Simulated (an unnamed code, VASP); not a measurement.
# Mn3Si: VASP beside the unnamed code

INCAR

```
  AGGAC = 1.0
  AGGAX = 1.0
  ALDAC = 0.0
  ALDAX = 1.0
  ALGO = Normal
  EDIFF = 1E-6
  EDIFFG = -0.02
  ENCUT = 600
  GGA = B5
  IBRION = 2
  ISIF = 3
  ISMEAR = -1
  ISPIN = 2
  IVDW = 12
  LASPH = T
  LCHARG = F
  LMAXMIX = 4
  LORBIT = 11
  LREAL = F
  LWAVE = F
  MAGMOM = 5.2 5.2 5.2 0
  NELM = 150
  NSW = 80
  PREC = Accurate
  SIGMA = 0.05
  VDW_A1 = 0.4298
  VDW_A2 = 4.2359
  VDW_S6 = 1.0
  VDW_S8 = 2.6996
```

Contents of KPOINTS:

```
k-points
0
Gamma
  8 8 8
```

The input POSCAR:

```
Mn3Si
1.0
    0.0000000000      2.8610000000      2.8610000000
    2.8610000000      0.0000000000      2.8610000000
    2.8610000000      2.8610000000      0.0000000000
Mn Si
3 1
Direct
    0.5000000000      0.5000000000      0.5000000000
    0.2500000000      0.2500000000      0.2500000000
    0.7500000000      0.7500000000      0.7500000000
    0.0000000000      0.0000000000      0.0000000000
```

Input for the unnamed code:

```yaml
crystal:
  lattice:
    - [0.0, 2.861, 2.861]
    - [2.861, 0.0, 2.861]
    - [2.861, 2.861, 0.0]
  atoms:
    - { symbol: Mn, position: [0.5, 0.5, 0.5] }
    - { symbol: Mn, position: [0.25, 0.25, 0.25] }
    - { symbol: Mn, position: [0.75, 0.75, 0.75] }
    - { symbol: Si, position: [0.0, 0.0, 0.0] }
kpoints:
  mp_grid:
    grid: [8, 8, 8]
hamiltonian:
  xc: blyp
  dispersion: d3bj
magnetization:
  spin_polarized: true
  per_species:
    Mn: 5.2
scf:
  occupations:
    method: fermi_dirac
    width: 0.05
relax:
  f_tol: 0.02
  cell: {}
```

Alike in both runs: task relaxation of cell and atoms; functional BLYP; dispersion D3(BJ); k mesh 8 × 8 × 8; occupations fermi-dirac, width 0.05 eV; collinear spin.

|  | VASP | unnamed code |
| --- | --- | --- |
| version | VASP 6.6.1 | unnamed code |
| potentials or method | VASP PAW PBE potentials, release 64 (Mn_pv, Si), cutoff 600 eV | plane waves, PAW |
| valence electrons in the cell | 43 | 49 |

```csv
,VASP,unnamed code,unnamed code less VASP
net moment per atom (μB),0.26,0.26,+0.001
size of the moment on the site where the two differ most (μB),2.28,2.20,-0.087
relaxed volume (Å³/atom),10.92,10.90,-0.017
relaxed length of the cell vector where the two differ most in proportion (Å),3.953,3.951,-0.0020
```

VASP's potentials were made for PBE, not for BLYP. Site moments also hang on the region over which each program counts them. VASP's potentials hold 43 valence electrons a cell and the unnamed code's 49, so a difference there can come from the potentials and not from the codes. The unnamed code's warnings: given moment on shells, seeded moment not kept.
